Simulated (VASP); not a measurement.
# Mg3TiN3 (Cmmm) in VASP: single point with PBE

Aim: the single point of Mg3TiN3 with PBE.

All numbers are computed with VASP 6.6.1; they aren't measurements. Logs are shortened: lines on timing, memory, paths and dates and some standing lists are left out, and cuts for length are marked.

## (1) The cell of the first run

The structure is orthorhombic, space group Cmmm (No. 65). Conventional cell: a = 6.311 Å, b = 8.048 Å, c = 3.584 Å, α = 90.00°, β = 90.00°, γ = 90.00°. Mg (site symmetry 2/m) has 6 N at 2.41 to 2.56 Å and 4 Mg at 2.56 to 3.16 Å and 4 Ti at 3.12 Å within 3.2 Å. Within 3.3 Å of Mg (site symmetry mmm) lie 6 N at 2.48 to 3.16 Å and 4 Mg at 2.56 Å. Ti (site symmetry mmm) has 4 N at 1.79 to 2.31 Å within 2.4 Å. N (site symmetry m2m) has 3 Ti at 2.31 to 3.59 Å and 6 Mg at 2.41 to 2.48 Å and 7 N at 2.92 to 3.58 Å within 3.6 Å. Within 2.4 Å of N (site symmetry mmm) lie 2 Ti at 1.79 Å.

The cell was generated, and may not be a known phase.

## (2) Single point, PBE, collinear spin

INCAR

```
ALGO     = Normal         # electronic algorithm
EDIFF    = 1E-6           # SCF threshold, eV
ENCUT    = 600            # plane-wave cutoff, eV
GGA      = PE             # functional
GGA_COMPAT= False        
ISIF     = 2              # what is computed and relaxed
ISMEAR   = 0              # smearing method
ISPIN    = 2              # spin polarisation
LASPH    = True           # aspherical terms in the spheres
LCHARG   = False          # write CHGCAR
LMAXMIX  = 4              # l up to which the mixer works
LORBIT   = 11             # projections on sites
LREAL    = False          # projectors in reciprocal space
LWAVE    = False          # write WAVECAR
MAGMOM   = 0 0 0 1 0 0 0  # initial moments
NBANDS   = 30             # bands
NELM     = 200            # most SCF steps
PREC     = Accurate       # precision mode
SIGMA    = 0.15           # smearing width, eV
```

KPOINTS

```
k-points
0
Gamma
  3 3 3
```

POSCAR

```
Mg3TiN3
1.0
    4.0239778509     -3.1555296245      0.0000000000
    4.0239778509      3.1555296245      0.0000000000
    0.0000000000      0.0000000000      3.5839194957
Mg Ti N
3 1 3
Direct
    0.0000000000      0.5000000000      0.0000000000
    0.5000000000      0.0000000000      0.0000000000
    0.5000000000      0.5000000000      0.0000000000
    0.0000000000      0.0000000000      0.5000000000
    0.7130120380      0.7130120380      0.5000000000
    0.2869879620      0.2869879620      0.5000000000
    0.0000000000      0.0000000000      0.0000000000
```

Potentials or basis: VASP PAW PBE potentials, release 64 (Mg, Ti_sv, N).

Command:

```
> cat potpaw_PBE.64/Mg/POTCAR potpaw_PBE.64/Ti_sv/POTCAR potpaw_PBE.64/N/POTCAR > POTCAR
> mpirun -np 1 vasp_std > vasp.out
```

OUTCAR:

```text
EDIFF = 1E-6
   ENCUT = 600
   GGA = PE
   ISIF = 2
   ISMEAR = 0
   ISPIN = 2
   LASPH = True
   LORBIT = 11
   LREAL = False
   NELM = 200
   PREC = Accurate

 ion  position               nearest neighbor table
   1  0.000  0.500  0.000-   5 2.41   6 2.41   5 2.41   6 2.41   3 2.56   7 2.56   7 2.56   3 2.56
                             4 3.12   4 3.12   4 3.12   4 3.12   2 3.16   2 3.16
   2  0.500  0.000  0.000-   5 2.41   6 2.41   5 2.41   6 2.41   3 2.56   7 2.56   3 2.56   7 2.56
                             4 3.12   4 3.12   4 3.12   4 3.12   1 3.16   1 3.16
   3  0.500  0.500  0.000-   5 2.48   6 2.48   5 2.48   6 2.48   1 2.56   2 2.56   2 2.56   1 2.56

   4  0.000  0.000  0.500-   7 1.79   7 1.79   5 2.31   6 2.31   1 3.12   1 3.12   2 3.12   2 3.12
                             1 3.12   1 3.12   2 3.12   2 3.12
   5  0.713  0.713  0.500-   4 2.31   2 2.41   1 2.41   1 2.41   2 2.41   3 2.48   3 2.48
   6  0.287  0.287  0.500-   4 2.31   2 2.41   1 2.41   1 2.41   2 2.41   3 2.48   3 2.48
   7  0.000  0.000  0.000-   4 1.79   4 1.79   1 2.56   2 2.56   1 2.56   2 2.56

  LATTYP: Found a base centered orthorhombic cell.
 ALAT       =     6.3110592490
 B/A-ratio  =     1.2752147277
 C/A-ratio  =     0.5678792346

  Lattice vectors:

 A1 = (  -4.0239778509,  -3.1555296245,   0.0000000000)
 A2 = (   4.0239778509,  -3.1555296245,   0.0000000000)
 A3 = (   0.0000000000,   0.0000000000,   3.5839194957)

Analysis of symmetry for initial positions (statically):
=====================================================================
 Subroutine PRICEL returns:
 Original cell was already a primitive cell.

 Routine SETGRP: Setting up the symmetry group for a
 base centered orthorhombic supercell.

 Subroutine GETGRP returns: Found  8 space group operations
 (whereof  8 operations were pure point group operations)
 out of a pool of  8 trial point group operations.

The static configuration has the point symmetry D_2h.

Analysis of symmetry for dynamics (positions and initial velocities):
=====================================================================
 Subroutine PRICEL returns:
 Original cell was already a primitive cell.

 Routine SETGRP: Setting up the symmetry group for a
 base centered orthorhombic supercell.

 Subroutine GETGRP returns: Found  8 space group operations
 (whereof  8 operations were pure point group operations)
 out of a pool of  8 trial point group operations.

The dynamic configuration has the point symmetry D_2h.

Analysis of structural, dynamic, and magnetic symmetry:
=====================================================================
 Subroutine PRICEL returns:
 Original cell was already a primitive cell.

[... 145 lines left out ...]
  ext. energy  EPLUGINS =         0.00000000
  ---------------------------------------------------
  free energy    TOTEN  =       -37.88471167 eV

  energy without entropy =      -37.84804209  energy(sigma->0) =      -37.86637688

 E-fermi :   5.3415     XC(G=0): -10.3088

 val. band max:        5.1910873953   @ k =   0.3333   0.3333   0.0000
 cond. band min:       5.3977971219   @ k =  -0.3333   0.3333   0.3333
 fundamental gap:      0.2067097266
 Fermi energy:         5.3415326846

 spin component 1

 k-point     1 :       0.0000    0.0000    0.0000
  band No.  band energies     occupation
      1     -52.1363      1.00000
      2     -28.5343      1.00000
      3     -28.5095      1.00000
      4     -28.3356      1.00000
      5      -9.8218      1.00000
      6      -8.2949      1.00000
[... 237 lines left out ...]
     27      12.4609      0.00000
     28      12.9345      0.00000
 Fermi energy:         5.3415326846

 spin component 2

 k-point     1 :       0.0000    0.0000    0.0000
  band No.  band energies     occupation
      1     -52.1360      1.00000
      2     -28.5342      1.00000
      3     -28.5090      1.00000
      4     -28.3353      1.00000
      5      -9.8218      1.00000
      6      -8.2948      1.00000
[... 237 lines left out ...]
     27      12.4610      0.00000
     28      12.9346      0.00000
 [bands above 28 left out]

------------------------ aborting loop because EDIFF is reached ----------------------------------------

  FORCE on cell =-STRESS in cart. coord.  units (eV):
  Direction    XX          YY          ZZ          XY          YZ          ZX
  --------------------------------------------------------------------------------------
  -------------------------------------------------------------------------------------
  Total        0.1820017     -0.1684253     -0.1292585     -0.0000000      0.0000000      0.0000000
  in kB        3.2038334     -2.9648442     -2.2753779     -0.0000000      0.0000000      0.0000000
  external PRESSURE =      -0.6787962 kB  Pullay stress =       0.0000000 kB

 VOLUME and BASIS-vectors are now :
 -----------------------------------------------------------------------------
  energy-cutoff  :      600.00
  volume of cell :       91.02
      direct lattice vectors                 reciprocal lattice vectors
     4.023977851 -3.155529625  0.000000000     0.124255157 -0.158452006  0.000000000
     4.023977851  3.155529625  0.000000000     0.124255157  0.158452006  0.000000000
     0.000000000  0.000000000  3.583919496     0.000000000  0.000000000  0.279024125

 POSITION                                       TOTAL-FORCE (eV/Angst)
 -----------------------------------------------------------------------------------
      2.01199      1.57776      0.00000         0.000000     -0.000000      0.000000
      2.01199     -1.57776      0.00000         0.000000     -0.000000      0.000000
      4.02398      0.00000      0.00000         0.000000      0.000000      0.000000
      0.00000      0.00000      1.79196         0.000000      0.000000      0.000000
      5.73829      0.00000      1.79196        -0.001287      0.000000      0.000000
      2.30967      0.00000      1.79196         0.001287      0.000000      0.000000
      0.00000      0.00000      0.00000         0.000000      0.000000      0.000000
 -----------------------------------------------------------------------------------
    total drift:                                0.000000      0.000000      0.000000

  FREE ENERGIE OF THE ION-ELECTRON SYSTEM (eV)
  ---------------------------------------------------
  free  energy   TOTEN  =       -37.8847116659 eV

  energy  without entropy=      -37.8480420887  energy(sigma->0) =      -37.86637688

 total charge

# of ion       s       p       d       tot
------------------------------------------
    1        0.158   0.138   0.041   0.336
    2        0.158   0.138   0.041   0.336
    3        0.192   0.139   0.033   0.363
    4        2.232   6.318   1.951  10.501
    5        1.256   2.280   0.000   3.535
    6        1.256   2.280   0.000   3.535
    7        1.292   2.503   0.000   3.794
--------------------------------------------------
tot          6.543  13.794   2.065  22.402

 magnetization (x)

# of ion       s       p       d       tot
------------------------------------------
    1       -0.000   0.000   0.000   0.000
    2       -0.000   0.000   0.000   0.000
    3        0.000   0.000   0.000   0.000
    4        0.000   0.000   0.000   0.000
    5        0.000   0.000   0.000   0.000
    6        0.000   0.000   0.000   0.000
    7        0.000  -0.000   0.000   0.000
--------------------------------------------------
tot          0.000   0.000   0.000   0.001
```

stdout:

```text
POSCAR found type information on POSCAR MgTiN
 POSCAR found :  3 types and       7 ions
 scaLAPACK will be used
 LDA part: xc-table for (Slater+PW92), standard interpolation
 POSCAR, INCAR and KPOINTS ok, starting setup
 FFT: planning ... GRIDC
 FFT: planning ... GRID_SOFT
 FFT: planning ... GRID
 WAVECAR not read
 entering main loop
```

Run time: 74 s. Hardware: 1 thread of AMD EPYC 9R45 (Zen 5), shared host; peak memory 0.25 GiB.

Results:

```
Free energy                                           : -37.8847 eV
Pressure                                              : -0.1 GPa
Net moment                                            : 0.00 μB per cell
Valence electrons inside the program's atomic spheres : Mg 0.34, 0.36 (each value once); Ti 10.50; N 3.54, 3.79 (each value once)
```

Caveat: the k points lie up to 0.58 Å⁻¹ apart.
